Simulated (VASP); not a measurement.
A run of VASP 6.6.1 is set up as follows.

INCAR

```
SYSTEM = CsSi4Sb2
PREC = Accurate
ENCUT = 500
EDIFF = 1E-6
ISMEAR = 0
SIGMA = 0.1
LREAL = .FALSE.
LASPH = .TRUE.
NELM = 120
ALGO = Normal
ISIF = 2
LWAVE = .FALSE.
LCHARG = .FALSE.
GGA = PE
NBANDS = 26
GGA_COMPAT = .FALSE.
```

The input KPOINTS:

```
Automatic mesh
0
G
  4 4 4
  0 0 0
```

The input POSCAR:

```
CsSi4Sb2
1.0
    3.8115406899     -4.6926677959      0.0000000000
    3.8115406899      4.6926677959      0.0000000000
   -3.2742199373      0.0000000000      5.5414831486
Cs Si Sb
1 4 2
Direct
    0.0000000000      0.0000000000      0.5000000000
    0.4835338471      0.7330648603      0.7148412873
    0.7330648603      0.4835338471      0.7148412873
    0.2669351397      0.5164661529      0.2851587127
    0.5164661529      0.2669351397      0.2851587127
    0.2356069026      0.7643930974      0.0000000000
    0.7643930974      0.2356069026      0.0000000000
```

Potentials or basis: VASP PAW PBE potentials, release 64 (Cs_sv, Si, Sb).

The run is started by

```bash
$ cat potpaw_PBE.64/Cs_sv/POTCAR potpaw_PBE.64/Si/POTCAR potpaw_PBE.64/Sb/POTCAR > POTCAR
$ mpirun -np 1 vasp_std > vasp.out
```

Q: Predict the pressure.

A: 0.1 GPa.

Q: Predict the band gap on the k mesh.

A: Zero (an odd number of electrons rules out a gap without spin polarisation).

Q: What does it give for the largest force?

A: 0.023 eV/Å.

Forces on the atoms (eV/Å):
```
Cs   0.000  0.000  0.000
Si   0.006  0.003 -0.010
Si   0.006 -0.003 -0.010
Si  -0.006  0.003  0.010
Si  -0.006 -0.003  0.010
Sb   0.000  0.023  0.000
Sb   0.000 -0.023  0.000
```

Caveat: spin-orbit coupling is left out, which moves the levels of the heavy elements; an odd number of electrons without spin polarisation forces a metal; a magnetic or distorted state may lie lower.

Time and hardware: the PBE single point behind this (7 atoms in its input) needed 2 min of wall time on one MPI rank of Intel Xeon 8481C. The host was shared with other jobs, which can slow a run.
